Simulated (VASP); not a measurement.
# CoPtO2 (R-3m) in VASP: single point with PBE

Aim: the single point of CoPtO2 with PBE.

Program: VASP 6.6.1. These are calculated values, not measurements. Logs are shortened: lines on timing, memory, paths and dates and some standing lists are left out, and cuts for length are marked.

### 1 The cell of the first run

It takes space group R-3m (No. 166, trigonal). The conventional cell has a = 2.820 Å, b = 2.820 Å, c = 17.808 Å, α = 90.00°, β = 90.00°, γ = 120.00°. Within 2.5 Å of Co (site symmetry -3m) lie 6 O at 1.89 Å. Pt (site symmetry -3m) has 2 O at 2.00 Å within 2.6 Å. Within 2.5 Å of O (site symmetry 3m) lie 3 Co at 1.89 Å and 1 Pt at 2.00 Å.

### 2 Single point, PBE

Contents of INCAR:

```
ALGO = Normal
EDIFF = 1E-6
ENCUT = 520
GGA = PE
ISIF = 2
ISMEAR = 0
LASPH = True
LCHARG = False
LREAL = False
LWAVE = False
NBANDS = 24
NELM = 80
PREC = Accurate
SIGMA = 0.03
```

Contents of KPOINTS:

```
k-points
0
Gamma
  14 14 14
```

Contents of POSCAR:

```
CoPtO2
1.0
    1.4100000000      0.8140638796      5.9360000000
   -1.4100000000      0.8140638796      5.9360000000
    0.0000000000     -1.6281277591      5.9360000000
Co Pt O
1 1 2
Direct
    0.5000000000      0.5000000000      0.5000000000
    0.0000000000      0.0000000000      0.0000000000
    0.8877559700      0.8877559700      0.8877559700
    0.1122440300      0.1122440300      0.1122440300
```

Potentials or basis: VASP PAW PBE potentials, release 64 (Co, Pt, O).

Started as:

```bash
$ cat potpaw_PBE.64/Co/POTCAR potpaw_PBE.64/Pt/POTCAR potpaw_PBE.64/O/POTCAR > POTCAR
$ mpirun -np 1 vasp_std > vasp.out
```

OUTCAR:

```text
EDIFF = 1E-6
   ENCUT = 520
   GGA = PE
   ISIF = 2
   ISMEAR = 0
   LASPH = True
   LREAL = False
   NELM = 80
   PREC = Accurate

 ion  position               nearest neighbor table
   1  0.500  0.500  0.500-   4 1.89   4 1.89   3 1.89   3 1.89   4 1.89   3 1.89
   2  0.000  0.000  0.000-   3 2.00   4 2.00
   3  0.888  0.888  0.888-   1 1.89   1 1.89   1 1.89   2 2.00
   4  0.112  0.112  0.112-   1 1.89   1 1.89   1 1.89   2 2.00

  LATTYP: Found a trigonal (rhomboedric) cell.
 ALAT       =     6.1552332206
 COS(alpha) =     0.8950507848

  Lattice vectors:

 A1 = (   1.4100000000,   0.8140638796,   5.9360000000)
 A2 = (  -1.4100000000,   0.8140638796,   5.9360000000)
 A3 = (   0.0000000000,  -1.6281277591,   5.9360000000)

Analysis of symmetry for initial positions (statically):
=====================================================================
 Subroutine PRICEL returns:
 Original cell was already a primitive cell.

 Routine SETGRP: Setting up the symmetry group for a
 trigonal (rhombohedral) supercell.

 Subroutine GETGRP returns: Found 12 space group operations
 (whereof 12 operations were pure point group operations)
 out of a pool of 12 trial point group operations.

The static configuration has the point symmetry D_3d.

Analysis of symmetry for dynamics (positions and initial velocities):
=====================================================================
 Subroutine PRICEL returns:
 Original cell was already a primitive cell.

 Routine SETGRP: Setting up the symmetry group for a
 trigonal (rhombohedral) supercell.

 Subroutine GETGRP returns: Found 12 space group operations
 (whereof 12 operations were pure point group operations)
 out of a pool of 12 trial point group operations.

The dynamic configuration has the point symmetry D_3d.

 Subroutine INISYM returns: Found 12 space group operations
 (whereof 12 operations are pure point group operations),
 and found     1 'primitive' translations

----------------------------------------------------------------------------------------

                                     Primitive cell

  volume of cell :      40.8811

  direct lattice vectors                    reciprocal lattice vectors
     1.410000000  0.814063880  5.936000000     0.354609929  0.204734138  0.056154537
    -1.410000000  0.814063880  5.936000000    -0.354609929  0.204734138  0.056154537
     0.000000000 -1.628127759  5.936000000     0.000000000 -0.409468276  0.056154537

  length of vectors
     6.155233221  6.155233221  6.155233221     0.413300860  0.413300860  0.413300860

  position of ions in fractional coordinates (direct lattice)
     0.500000000  0.500000000  0.500000000
     0.000000000  0.000000000  0.000000000
     0.887755970  0.887755970  0.887755970
     0.112244030  0.112244030  0.112244030

  ion indices of the primitive-cell ions
   primitive index   ion index
                 1           1
                 2           2
                 3           3
                 4           4

----------------------------------------------------------------------------------------

 KPOINTS: k-points

Automatic generation of k-mesh.
 Grid dimensions read from file:
 generate k-points for:   14   14   14

 Generating k-lattice:

  Cartesian coordinates                     Fractional coordinates (reciprocal lattice)
     0.025329281  0.014623867  0.004011038     0.071428571  0.000000000 -0.000000000
    -0.025329281  0.014623867  0.004011038     0.000000000  0.071428571 -0.000000000
     0.000000000 -0.029247734  0.004011038     0.000000000  0.000000000  0.071428571

  Length of vectors
     0.029521490  0.029521490  0.029521490

  Shift w.r.t. Gamma in fractional coordinates (k-lattice)
     0.000000000  0.000000000  0.000000000

 Subroutine IBZKPT returns following result:
 ===========================================

 Found    288 irreducible k-points:

 Following reciprocal coordinates:
            Coordinates               Weight
  0.000000  0.000000  0.000000      1.000000
  0.071429  0.000000  0.000000      6.000000
  0.142857  0.000000  0.000000      6.000000
  0.214286  0.000000 -0.000000      6.000000
  0.285714  0.000000  0.000000      6.000000
  0.357143  0.000000  0.000000      6.000000
[... 16 lines left out ...]
  0.214286  0.142857  0.000000     12.000000
  0.285714  0.142857  0.000000     12.000000
 [... further k-points ...]
   k-points           NKPTS =    288   k-points in BZ     NKDIM =    288   number of bands    NBANDS=     24
   number of dos      NEDOS =    301   number of ions     NIONS =      4
   total plane-waves  NPLWV = 110592
   dimension x,y,z NGX =    48 NGY =   48 NGZ =   48
   dimension x,y,z NGXF=    96 NGYF=   96 NGZF=   96
   ions per type =               1   1   2
   NGX,Y,Z   is equivalent  to a cutoff of  12.96, 12.96, 12.96 a.u.
   NGXF,Y,Z  is equivalent  to a cutoff of  25.93, 25.93, 25.93 a.u.
 SYSTEM =  unknown system
   PREC   = accura    normal or accurate (medium, high low for compatibility)
   ISTART =      0    job   : 0-new  1-cont  2-samecut
   ICHARG =      2    charge: 1-file 2-atom 10-const
   ISPIN  =      1    spin polarized calculation?
   LNONCOLLINEAR =      F non collinear calculations
   LSORBIT =      F    spin-orbit coupling
   LASPH  =      T    aspherical Exc in radial PAW
   ENCUT  =  520.0 eV  38.22 Ry    6.18 a.u.  11.44 11.44 11.44*2*pi/ulx,y,z
   NELM   =     80;   NELMIN=  2; NELMDL= -5     # of ELM steps
   EDIFF  = 0.1E-05   stopping-criterion for ELM
   LREAL  =      F    real-space projection
[... 7 lines left out ...]
   TEBEG  =    0.0;   TEEND  =   0.0 temperature during run
   PSTRESS=    0.0 pullay stress
   NELECT =      31.0000    total number of electrons
   NUPDOWN=      -1.0000    fix difference up-down
   EMIN   =  10.00;   EMAX   =-10.00  energy-range for DOS
   EFERMI =   0.00;   METHOD = LEGACY
   ISMEAR =     0;   SIGMA  =   0.03  broadening in eV -4-tet -1-fermi 0-gaus
   EFERMI_NEDOS =   21; number of points for ismear=-14 and -15
   IALGO  =     38    algorithm
   IMIX   =      4    mixing-type and parameters
     AMIX     =   0.40;   BMIX     =  1.00
     AMIX_MAG =   1.60;   BMIX_MAG =  1.00
  volume/ion in A,a.u.               =      10.22        68.97
  Fermi-wavevector in a.u.,A,eV,Ry     =   1.492867  2.821110 30.322654  2.228652
  Thomas-Fermi vector in A             =   2.605340
   LORBIT       =      0    0 simple, 1 ext, 2 COOP (PROOUT), +10 PAW based schemes
   GGA     = PE    functional components
   LHFCALC =     F    Hartree Fock is set to
   AEXX    =    0.0000 exact exchange contribution
   IVDW    =     0    specifies the selected vdW correction
   LEPSILON=     F    determine dielectric tensor
   LRPA    =     F    only Hartree local field effects (RPA)
 non-spin polarized calculation
 Gauss-broadening in eV      SIGMA  =   0.03
  energy-cutoff  :      520.00
  volume of cell :       40.88
 maximum number of plane-waves:      1118
 NGX is ok and might be reduce to    48
   NGX = 23   NGY = 23   NGZ = 23

 number of electron      30.9999999 magnetization

 Free energy of the ion-electron system (eV)
  ---------------------------------------------------
  ext. energy  EPLUGINS =         0.00000000
  ---------------------------------------------------
  free energy    TOTEN  =       -26.42466790 eV

  energy without entropy =      -26.42427983  energy(sigma->0) =      -26.42447386

 E-fermi :   8.9803     XC(G=0): -12.7069

 val. band max:        8.9761207947   @ k =  -0.2143  -0.2857   0.1429
 cond. band min:       8.9908393027   @ k =   0.5000   0.5000  -0.0000
 fundamental gap:      0.0147185080
 Fermi energy:         8.9802813603

 k-point     1 :       0.0000    0.0000    0.0000
  band No.  band energies     occupation
      1     -12.8313      2.00000
      2     -10.9185      2.00000
      3      -0.8925      2.00000
      4       1.6840      2.00000
      5       2.2717      2.00000
      6       2.2717      2.00000
[... 16 lines left out ...]
     23      24.4469      0.00000
     24      26.2635      0.00000

 k-point     2 :       0.0714    0.0000    0.0000
  band No.  band energies     occupation
      1     -12.7715      2.00000
      2     -10.9129      2.00000
      3      -0.8144      2.00000
      4       1.8308      2.00000
      5       2.0883      2.00000
      6       2.3002      2.00000
[... 16 lines left out ...]
     23      24.5831      0.00000
     24      25.5952      0.00000

 k-point     3 :       0.1429    0.0000    0.0000
  band No.  band energies     occupation
      1     -12.5989      2.00000
      2     -10.8987      2.00000
      3      -0.5972      2.00000
      4       1.7053      2.00000
      5       2.2260      2.00000
      6       2.3806      2.00000
[... 16 lines left out ...]
     23      24.2963      0.00000
     24      24.5538      0.00000

 k-point     4 :       0.2143    0.0000   -0.0000
  band No.  band energies     occupation
      1     -12.3349      2.00000
      2     -10.8827      2.00000
      3      -0.2858      2.00000
      4       1.3265      2.00000
      5       2.4974      2.00000
      6       2.5864      2.00000
[... 16 lines left out ...]
     23      23.1371      0.00000
     24      23.3594      0.00000

 k-point     5 :       0.2857    0.0000    0.0000
  band No.  band energies     occupation
      1     -12.0156      2.00000
      2     -10.8760      2.00000
      3       0.0519      2.00000
      4       1.0246      2.00000
      5       2.3180      2.00000
      6       2.6294      2.00000
[... 451 lines left out ...]
 k-point    22 :       0.1429    0.1429    0.0000
  band No.  band energies     occupation
      1     -12.5870      2.00000
      2     -10.9182      2.00000
      3      -0.5444      2.00000
      4       1.7046      2.00000
      5       2.2480      2.00000
      6       2.3748      2.00000
[... 16 lines left out ...]
     23      24.2353      0.00000
     24      24.5469      0.00000

 k-point    23 :       0.2143    0.1429    0.0000
  band No.  band energies     occupation
      1     -12.4199      2.00000
      2     -10.9143      2.00000
      3      -0.3347      2.00000
      4       1.4804      2.00000
      5       2.3976      2.00000
      6       2.5712      2.00000
[... 16 lines left out ...]
     23      23.5074      0.00000
     24      24.0172      0.00000

 k-point    24 :       0.2857    0.1429    0.0000
  band No.  band energies     occupation
      1     -12.1688      2.00000
      2     -10.9074      2.00000
      3      -0.0537      2.00000
      4       1.2669      2.00000
      5       2.3516      2.00000
      6       2.7505      2.00000
[... 16 lines left out ...]
     23      22.7418      0.00000
     24      23.2941      0.00000

 [... further k-points ...]
[... 5 lines left out ...]
  --------------------------------------------------------------------------------------
  -------------------------------------------------------------------------------------
  Total        1.8598259      1.8598259      1.9625089      0.0000000      0.0000000      0.0000000
  in kB       72.8886890     72.8886890     76.9129510      0.0000000      0.0000000      0.0000000
  external PRESSURE =      74.2301097 kB  Pullay stress =       0.0000000 kB

 VOLUME and BASIS-vectors are now :
 -----------------------------------------------------------------------------
  energy-cutoff  :      520.00
  volume of cell :       40.88
      direct lattice vectors                 reciprocal lattice vectors
     1.410000000  0.814063880  5.936000000     0.354609929  0.204734138  0.056154537
    -1.410000000  0.814063880  5.936000000    -0.354609929  0.204734138  0.056154537
     0.000000000 -1.628127759  5.936000000     0.000000000 -0.409468276  0.056154537

 POSITION                                       TOTAL-FORCE (eV/Angst)
 -----------------------------------------------------------------------------------
      0.00000      0.00000      8.90400         0.000000     -0.000000      0.000000
      0.00000      0.00000      0.00000        -0.000000      0.000000      0.000000
      0.00000      0.00000     15.80916        -0.000000      0.000000      0.097659
      0.00000      0.00000      1.99884        -0.000000     -0.000000     -0.097659
 -----------------------------------------------------------------------------------
    total drift:                               -0.000000      0.000000     -0.000000

  FREE ENERGIE OF THE ION-ELECTRON SYSTEM (eV)
  ---------------------------------------------------
  free  energy   TOTEN  =       -26.4246679011 eV

  energy  without entropy=      -26.4242798264  energy(sigma->0) =      -26.42447386
```

Run time: 30 min. Hardware: 1 thread of AMD EPYC 7R13, shared host; peak memory 0.52 GiB.

What came out:

```yaml
Free_energy: -26.4247 eV
Pressure: 7.4 GPa
Largest_force: 0.098 eV/Å
```

Forces in eV/Å, atoms in the order of the input:
```
Co   0.000  0.000  0.000
Pt   0.000  0.000  0.000
O    0.000  0.000  0.098
O    0.000  0.000 -0.098
```

Levels at points of the mesh, in eV from the Fermi level:
| k point | band 14 | band 15 | band 16 | band 17 | band 18 | band 19 |
| --- | --- | --- | --- | --- | --- | --- |
| (0.00, 0.00, 0.00) | -1.80 | -1.80 | -1.70 | 1.71 | 1.71 | 2.61 |
| (0.50, 0.00, 0.00) | -1.17 | -0.16 | 0.89 | 1.12 | 1.17 | 2.29 |
| (0.50, 0.50, 0.00) | -1.20 | -0.16 | 0.01 | 1.60 | 2.06 | 2.29 |
| (0.50, 0.50, 0.50) | -1.05 | -0.94 | -0.94 | 1.28 | 1.28 | 3.80 |

Caveat: spin-orbit coupling is left out, which moves the levels of the heavy elements; an odd number of electrons without spin polarisation forces a metal; a magnetic or distorted state may lie lower; the run has no spin polarisation; semilocal functionals often make such compounds metallic where correlation or magnetic order opens a gap, which also shifts bond lengths.
